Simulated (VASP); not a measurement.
# PbS2 (R-3m) in VASP: further runs

PbS2 is run at these levels: PBEsol; tasks: single point.

Program: VASP 6.6.1. These are calculated values, not measurements. Logs are shortened: lines on timing, memory, paths and dates and some standing lists are left out, and cuts for length are marked.

## (1) The cell of the first run

The structure is trigonal, space group R-3m (No. 166). The conventional cell has a = 3.820 Å, b = 3.820 Å, c = 17.692 Å, α = 90.00°, β = 90.00°, γ = 120.00°. Pb (site symmetry -3m) has 6 S at 2.68 Å within 3.5 Å. Within 3.9 Å of S (site symmetry 3m) lie 3 Pb at 2.68 Å and 12 S at 3.60 to 3.82 Å.

## (2) Single point, PBEsol

Input file INCAR:

```
SYSTEM = PbS2
PREC = Accurate
ENCUT = 500
EDIFF = 1E-6
ISMEAR = -5
SIGMA = 0.1
LREAL = .FALSE.
LASPH = .TRUE.
NELM = 120
ALGO = Normal
ISIF = 2
LWAVE = .FALSE.
LCHARG = .TRUE.
GGA = PS
LELF = .TRUE.
LVHAR = .TRUE.
NBANDS = 20
GGA_COMPAT = .FALSE.
```

Input file KPOINTS:

```
regular mesh
0
G
  6 6 6
  0 0 0
```

Input file POSCAR:

```
PbS2
1.0
    1.9098773987      1.1026682303      5.8973836042
   -1.9098773987      1.1026682303      5.8973836042
    0.0000000000     -2.2053364605      5.8973836042
Pb S
1 2
Direct
    0.0000000000      0.0000000000      0.0000000000
    0.2472450479      0.2472450479      0.2472450479
    0.7527549521      0.7527549521      0.7527549521
```

Potentials or basis: VASP PAW PBE potentials, release 64 (Pb_d, S).

Started as:

```console
cat potpaw_PBE.64/Pb_d/POTCAR potpaw_PBE.64/S/POTCAR > POTCAR
mpirun -np 1 vasp_std > vasp.out
```

OUTCAR:

```text
SYSTEM = PbS2
   PREC = Accurate
   ENCUT = 500
   EDIFF = 1E-6
   ISMEAR = -5
   LREAL = .FALSE.
   LASPH = .TRUE.
   NELM = 120
   ISIF = 2
   GGA = PS

 ion  position               nearest neighbor table
   1  0.000  0.000  0.000-   3 2.68   2 2.68   3 2.68   3 2.68   2 2.68   2 2.68
   2  0.247  0.247  0.247-   1 2.68   1 2.68   1 2.68
   3  0.753  0.753  0.753-   1 2.68   1 2.68   1 2.68

  LATTYP: Found a trigonal (rhomboedric) cell.
 ALAT       =     6.2962403289
 COS(alpha) =     0.8159743413

  Lattice vectors:

 A1 = (   1.9098773987,   1.1026682303,   5.8973836042)
 A2 = (  -1.9098773987,   1.1026682303,   5.8973836042)
 A3 = (   0.0000000000,  -2.2053364605,   5.8973836042)

Analysis of symmetry for initial positions (statically):
=====================================================================
 Subroutine PRICEL returns:
 Original cell was already a primitive cell.

 Routine SETGRP: Setting up the symmetry group for a
 trigonal (rhombohedral) supercell.

 Subroutine GETGRP returns: Found 12 space group operations
 (whereof 12 operations were pure point group operations)
 out of a pool of 12 trial point group operations.

The static configuration has the point symmetry D_3d.

Analysis of symmetry for dynamics (positions and initial velocities):
=====================================================================
 Subroutine PRICEL returns:
 Original cell was already a primitive cell.

 Routine SETGRP: Setting up the symmetry group for a
 trigonal (rhombohedral) supercell.

 Subroutine GETGRP returns: Found 12 space group operations
 (whereof 12 operations were pure point group operations)
 out of a pool of 12 trial point group operations.

The dynamic configuration has the point symmetry D_3d.

 Subroutine INISYM returns: Found 12 space group operations
 (whereof 12 operations are pure point group operations),
 and found     1 'primitive' translations

----------------------------------------------------------------------------------------

                                     Primitive cell

  volume of cell :      74.5180

  direct lattice vectors                    reciprocal lattice vectors
     1.909877399  1.102668230  5.897383604     0.261796909  0.151148516  0.056522240
    -1.909877399  1.102668230  5.897383604    -0.261796909  0.151148516  0.056522240
     0.000000000 -2.205336460  5.897383604     0.000000000 -0.302297032  0.056522240

  length of vectors
     6.296240329  6.296240329  6.296240329     0.307535785  0.307535785  0.307535785

  position of ions in fractional coordinates (direct lattice)
     0.000000000  0.000000000  0.000000000
     0.247245048  0.247245048  0.247245048
     0.752754952  0.752754952  0.752754952

  ion indices of the primitive-cell ions
   primitive index   ion index
                 1           1
                 2           2
                 3           3

----------------------------------------------------------------------------------------

 KPOINTS: regular mesh

Automatic generation of k-mesh.
 Grid dimensions read from file:
 generate k-points for:    6    6    6

 Generating k-lattice:

  Cartesian coordinates                     Fractional coordinates (reciprocal lattice)
     0.043632818  0.025191419  0.009420373     0.166666667 -0.000000000  0.000000000
    -0.043632818  0.025191419  0.009420373    -0.000000000  0.166666667  0.000000000
     0.000000000 -0.050382839  0.009420373     0.000000000  0.000000000  0.166666667

  Length of vectors
     0.051255964  0.051255964  0.051255964

  Shift w.r.t. Gamma in fractional coordinates (k-lattice)
     0.000000000  0.000000000  0.000000000

 TETIRR: Found    108 inequivalent tetrahedra from     1296

 Subroutine IBZKPT returns following result:
 ===========================================

 Found     32 irreducible k-points:

 Following reciprocal coordinates:
            Coordinates               Weight
  0.000000  0.000000  0.000000      1.000000
  0.166667  0.000000  0.000000      6.000000
  0.333333  0.000000  0.000000      6.000000
  0.500000  0.000000  0.000000      3.000000
  0.166667  0.166667  0.000000      6.000000
  0.333333  0.166667  0.000000     12.000000
[... 16 lines left out ...]
  0.500000  0.500000  0.166667      6.000000
 -0.333333  0.500000  0.166667     12.000000
 [... further k-points ...]
   k-points           NKPTS =     32   k-points in BZ     NKDIM =     32   number of bands    NBANDS=     20
   number of dos      NEDOS =    301   number of ions     NIONS =      3
   total plane-waves  NPLWV = 110592
   dimension x,y,z NGX =    48 NGY =   48 NGZ =   48
   dimension x,y,z NGXF=    96 NGYF=   96 NGZF=   96
   ions per type =               1   2
   NGX,Y,Z   is equivalent  to a cutoff of  12.67, 12.67, 12.67 a.u.
   NGXF,Y,Z  is equivalent  to a cutoff of  25.35, 25.35, 25.35 a.u.
 SYSTEM =  PbS2
   PREC   = accura    normal or accurate (medium, high low for compatibility)
   ISTART =      0    job   : 0-new  1-cont  2-samecut
   ICHARG =      2    charge: 1-file 2-atom 10-const
   ISPIN  =      1    spin polarized calculation?
   LNONCOLLINEAR =      F non collinear calculations
   LSORBIT =      F    spin-orbit coupling
   LASPH  =      T    aspherical Exc in radial PAW
   ENCUT  =  500.0 eV  36.75 Ry    6.06 a.u.  11.48 11.48 11.48*2*pi/ulx,y,z
   NELM   =    120;   NELMIN=  2; NELMDL= -5     # of ELM steps
   EDIFF  = 0.1E-05   stopping-criterion for ELM
   LREAL  =      F    real-space projection
   EDIFFG = 0.1E-04   stopping-criterion for IOM
   NSW    =      0    number of steps for IOM
   IBRION =     -1    ionic relax: 0-MD 1-quasi-New 2-CG
   NFREE  =      0    steps in history (QN), initial steepest desc. (CG)
   ISIF   =      2    stress and relaxation
   ISYM   =      2    0-nonsym 1-usesym 2-fastsym
   POTIM  = 0.5000    time-step for ionic-motion
   TEBEG  =    0.0;   TEEND  =   0.0 temperature during run
   PSTRESS=    0.0 pullay stress
   NELECT =      26.0000    total number of electrons
   NUPDOWN=      -1.0000    fix difference up-down
   EMIN   =  10.00;   EMAX   =-10.00  energy-range for DOS
   EFERMI =   0.00;   METHOD = LEGACY
   ISMEAR =    -5;   SIGMA  =   0.10  broadening in eV -4-tet -1-fermi 0-gaus
   EFERMI_NEDOS =   21; number of points for ismear=-14 and -15
   IALGO  =     38    algorithm
   IMIX   =      4    mixing-type and parameters
     AMIX     =   0.40;   BMIX     =  1.00
     AMIX_MAG =   1.60;   BMIX_MAG =  1.00
  volume/ion in A,a.u.               =      24.84       167.62
  Fermi-wavevector in a.u.,A,eV,Ry     =   1.152512  2.177933 18.072413  1.328285
  Thomas-Fermi vector in A             =   2.289163
   LORBIT       =      0    0 simple, 1 ext, 2 COOP (PROOUT), +10 PAW based schemes
   GGA     = PS    functional components
   LHFCALC =     F    Hartree Fock is set to
   AEXX    =    0.0000 exact exchange contribution
   IVDW    =     0    specifies the selected vdW correction
   LEPSILON=     F    determine dielectric tensor
   LRPA    =     F    only Hartree local field effects (RPA)
 non-spin polarized calculation
 Fermi weights with tetrahedron method with Bloechl corrections
  energy-cutoff  :      500.00
  volume of cell :       74.52
 maximum number of plane-waves:      1906
 NGX is ok and might be reduce to    48

 number of electron      25.9999998 magnetization

 Free energy of the ion-electron system (eV)
  ---------------------------------------------------
  ext. energy  EPLUGINS =         0.00000000
  ---------------------------------------------------
  free energy    TOTEN  =       -12.68254934 eV

  energy without entropy =      -12.68254934  energy(sigma->0) =      -12.68254934

 E-fermi :   4.0400     XC(G=0):  -9.5804

 val. band max:        4.0011347462   @ k =  -0.1667   0.1667   0.0000
 cond. band min:       4.0571859714   @ k =   0.5000   0.5000   0.0000
 fundamental gap:      0.0560512251
 Fermi energy:         4.0399865542

 k-point     1 :       0.0000    0.0000    0.0000
  band No.  band energies     occupation
      1     -12.3622      2.00000
      2     -12.3622      2.00000
      3     -12.3064      2.00000
      4     -12.2403      2.00000
      5     -12.2403      2.00000
      6      -9.6491      2.00000
[... 12 lines left out ...]
     19      13.0193      0.00000
     20      13.0193      0.00000

 k-point     2 :       0.1667    0.0000    0.0000
  band No.  band energies     occupation
      1     -12.4191      2.00000
      2     -12.3369      2.00000
      3     -12.2833      2.00000
      4     -12.2589      2.00000
      5     -12.2368      2.00000
      6      -9.3551      2.00000
[... 12 lines left out ...]
     19      13.4042      0.00000
     20      13.4048      0.00000

 k-point     3 :       0.3333    0.0000    0.0000
  band No.  band energies     occupation
      1     -12.5421      2.00000
      2     -12.3111      2.00000
      3     -12.3015      2.00000
      4     -12.2192      2.00000
      5     -12.2034      2.00000
      6      -8.5223      2.00000
[... 12 lines left out ...]
     19      12.7494      0.00000
     20      13.8339      0.00000

 k-point     4 :       0.5000    0.0000    0.0000
  band No.  band energies     occupation
      1     -12.6024      2.00000
      2     -12.3153      2.00000
      3     -12.3095      2.00000
      4     -12.1941      2.00000
      5     -12.1746      2.00000
      6      -7.6753      2.00000
[... 429 lines left out ...]
 k-point    23 :       0.5000    0.5000    0.1667
  band No.  band energies     occupation
      1     -12.5424      2.00000
      2     -12.3107      2.00000
      3     -12.3013      2.00000
      4     -12.2187      2.00000
      5     -12.2034      2.00000
      6      -8.4134      2.00000
[... 12 lines left out ...]
     19      12.7464      0.00000
     20      14.0870      0.00000

 k-point    24 :      -0.3333    0.5000    0.1667
  band No.  band energies     occupation
      1     -12.5496      2.00000
      2     -12.3585      2.00000
      3     -12.2894      2.00000
      4     -12.2182      2.00000
      5     -12.1870      2.00000
      6      -7.7611      2.00000
[... 12 lines left out ...]
     19      12.9272      0.00000
     20      14.6442      0.00000

 [... further k-points ...]

------------------------ aborting loop because EDIFF is reached ----------------------------------------

  FORCE on cell =-STRESS in cart. coord.  units (eV):
  Direction    XX          YY          ZZ          XY          YZ          ZX
  --------------------------------------------------------------------------------------
  -------------------------------------------------------------------------------------
  Total       -0.0921956     -0.0921956     -0.0945555      0.0000000     -0.0000000      0.0000000
  in kB       -1.9822562     -1.9822562     -2.0329951      0.0000000     -0.0000000      0.0000000
  external PRESSURE =      -1.9991691 kB  Pullay stress =       0.0000000 kB

 VOLUME and BASIS-vectors are now :
 -----------------------------------------------------------------------------
  energy-cutoff  :      500.00
  volume of cell :       74.52
      direct lattice vectors                 reciprocal lattice vectors
     1.909877399  1.102668230  5.897383604     0.261796909  0.151148516  0.056522240
    -1.909877399  1.102668230  5.897383604    -0.261796909  0.151148516  0.056522240
     0.000000000 -2.205336460  5.897383604     0.000000000 -0.302297032  0.056522240

 POSITION                                       TOTAL-FORCE (eV/Angst)
 -----------------------------------------------------------------------------------
      0.00000      0.00000      0.00000         0.000000     -0.000000     -0.000000
      0.00000      0.00000      4.37430         0.000000     -0.000000     -0.027406
      0.00000      0.00000     13.31785         0.000000      0.000000      0.027406
 -----------------------------------------------------------------------------------
    total drift:                               -0.000000     -0.000000      0.000000

  FREE ENERGIE OF THE ION-ELECTRON SYSTEM (eV)
  ---------------------------------------------------
  free  energy   TOTEN  =       -12.6825493412 eV

  energy  without entropy=      -12.6825493412  energy(sigma->0) =      -12.68254934
```

Wall time 55 s (1 thread of Intel Xeon 8481C, shared host); peak memory 0.33 GiB.

Results:

```
Free energy            : -12.6825 eV
Pressure               : -0.2 GPa
Largest force          : 0.027 eV/Å
Band gap on the k mesh : 0.06 eV (least direct gap 0.27 eV)
```

Forces in eV/Å, atoms in the order of the input:
```
Pb   0.000  0.000  0.000
S    0.000  0.000 -0.027
S    0.000  0.000  0.027
```

Levels at points of the mesh, in eV from the valence-band top:
```csv
k point,band 9,band 10,band 11,band 12,band 13,band 14,band 15,band 16,band 17,band 18
"(0.00, 0.00, 0.00)",-0.83,-0.83,-0.47,-0.47,-0.16,0.27,3.11,4.91,4.91,8.80
"(0.50, 0.00, 0.00)",-4.09,-2.53,-2.30,-1.38,-0.74,0.88,4.27,6.35,6.45,7.21
"(0.50, 0.50, 0.00)",-4.50,-2.53,-1.92,-0.29,-0.22,0.06,3.79,5.65,5.83,6.29
"(0.50, 0.50, 0.50)",-1.98,-1.03,-1.03,-0.27,-0.27,1.82,3.30,5.11,5.11,8.09
```

Caveat: the PAW data sets were made with another functional, which shifts forces and pressure a little; spin-orbit coupling is left out, which moves the levels of the heavy elements. A k mesh can miss the band edges.

(Part 1 of 2 ends here.)
